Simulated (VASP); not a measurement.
Runs of VASP 6.6.1 on Hf. The structure is that of space group Fm-3m (No. 225), or close to it. The cells are those of the table. 

```csv
task,cell,cutoff (eV),smearing,gap on the mesh (eV),pressure (GPa)
electric field gradients,"a = 3.117 Å, angles 60.0°, 1 atom",520,fermi-dirac 0.05 eV,none,(a)
electric field gradients,"a = 3.179, b = 3.179, c = 3.155 Å, angles 60.2, 60.2, 59.5°, 1 atom",400,fermi-dirac 0.05 eV,none,-0.5
single point,"a = 3.171 Å, angles 60.0°, 1 atom",520,fermi-dirac 0.01 eV,none,-0.5
electric field gradients,"a = 3.117 Å, angles 60.0°, 1 atom",400,fermi-dirac 0.05 eV,none,5.3
single point,"a = 3.197 Å, angles 60.0°, 1 atom",520,fermi-dirac 0.05 eV,none,-2.8
relaxation of cell and atoms,"relaxed from a = 3.048 Å, angles 60.0°, 1 atom",600,fermi-dirac 0.05 eV,none,0.0
electric field gradients,"a = 3.197 Å, angles 60.0°, 1 atom",520,fermi-dirac 0.05 eV,none,-2.8
electric field gradients,"a = 3.171, b = 3.171, c = 3.195 Å, angles 59.8, 59.8, 59.5°, 1 atom",400,fermi-dirac 0.05 eV,none,-0.5
```

Alike in all rows: level PBE; potentials or basis VASP PAW PBE potentials, release 64 (Hf_pv); no spin polarisation; k mesh 13 × 13 × 13.

**Question.** Fill in the values left out.

**Answer.** (a) 5.4.

Caveats: spin-orbit coupling is left out, which moves the levels of the heavy elements.

A k mesh can miss the band edges, and the runs leave out spin-orbit coupling on Hf.

A gap of «none» marks levels without a gap at the run's occupations.

Time and hardware: 8 timed runs behind this took 9 to 77 s of wall time each (median 11 s), on one MPI rank of various AMD EPYC and Intel Xeon processors. For example: PBE single point (2 runs), 9.1 to 10 s each; PBE cell relaxation, 56 s. Launch command: `mpirun -np 1 vasp_std > vasp.out`. Each time covers all that its run computed. The hosts were shared with other jobs.
